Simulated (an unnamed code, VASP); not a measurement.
## BaZrO3: VASP beside the unnamed code

Contents of POSCAR:

```
BaZrO3
1.0
    4.0507415937      0.0000000000      0.0000000000
    0.0000000000      4.0507415937      0.0000000000
    0.0000000000      0.0000000000      4.4558157530
Ba Zr O
1 1 3
Direct
    0.5000000000      0.5000000000      0.5000000000
    0.0000000000      0.0000000000      0.0000000000
    0.5000000000      0.0000000000      0.0000000000
    0.0000000000      0.5000000000      0.0000000000
    0.0000000000      0.0000000000      0.5000000000
```

The input INCAR.step1:

```
SYSTEM = BaZrO3
PREC = Accurate ; ENCUT = 520
ISMEAR = 0 ; SIGMA = 0.05
LREAL = .FALSE. ; LASPH = .TRUE.
NELM = 80 ; NBANDS = 28
GGA = PE ; ALGO = Normal
EDIFF = 1E-4 ; LWAVE = .TRUE.
LCHARG = .FALSE.
```

INCAR.step2

```
SYSTEM = BaZrO3
PREC = Accurate ; ENCUT = 520
EDIFF = 1E-6 ; ISMEAR = 0
SIGMA = 0.05 ; LREAL = .FALSE.
LASPH = .TRUE. ; NELM = 80
ALGO = Normal ; ISIF = 2
LWAVE = .FALSE. ; LCHARG = .FALSE.
METAGGA = R2SCAN ; LMIXTAU = .TRUE.
NBANDS = 28 ; ISTART = 1
```

The input KPOINTS:

```
Automatic mesh
0
G
  6 6 6
  0 0 0
```

Input for the unnamed code:

```yaml
crystal:
  lattice:
    - [4.0507415937, 0.0, 0.0]
    - [0.0, 4.0507415937, 0.0]
    - [0.0, 0.0, 4.455815753]
  atoms:
    - { symbol: Ba, position: [0.5, 0.5, 0.5] }
    - { symbol: Zr, position: [0.0, 0.0, 0.0] }
    - { symbol: O, position: [0.5, 0.0, 0.0] }
    - { symbol: O, position: [0.0, 0.5, 0.0] }
    - { symbol: O, position: [0.0, 0.0, 0.5] }
basis:
  ecutwfc: 500
kpoints:
  mp_grid: { grid: [6, 6, 6] }
hamiltonian:
  xc: r2scan
scf:
  occupations: { method: gaussian, width: 0.05 }
output:
  forces: true
  stress: true
  eigenvalues: true
```

Alike in both runs: task single point; functional r2SCAN; k mesh 6 × 6 × 6; occupations gaussian, width 0.05 eV; no spin polarisation.

|  | VASP | unnamed code |
| --- | --- | --- |
| version | VASP 6.6.1 | unnamed code |
| potentials or method | VASP PAW PBE potentials, release 64 (Ba_sv, Zr_sv, O) | scalar-relativistic, plane waves, PAW |
| plane-wave cutoff (eV) | 520 | 500 |
| valence electrons in the cell | 40 | 40 |

VASP gave:

* gap on the k mesh at the Fermi level (eV): 3.51
* least direct gap on the mesh (eV): 3.76
* pressure (GPa): 6.4
* traceless stress, the component that is largest in VASP (GPa): -14.67

Problem. What did the unnamed code give for the same quantities?

Solution. gap on the k mesh at the Fermi level (eV): 3.56; least direct gap on the mesh (eV): 3.79; pressure (GPa): 5.3; traceless stress, the component that is largest in VASP (GPa): -14.27.

VASP's potentials were made for PBE, not for r2SCAN. The functional is the same, so the differences come from potentials, cutoffs and numerics.

Neither program's run includes spin-orbit coupling.

Time and hardware:

- unnamed code: 9.1 s of wall time on 1 thread of a virtual AMD Turin (Zen 5), started by `dft run input.yaml --threads 1 --pin off --max-ram 2560MiB --backend cpu --events-out ev --progress --plain --runs-dir out`.

Each run was timed once on a shared host, so it is rough. A run may also have computed things that aren't shown. The unnamed code was a development build.
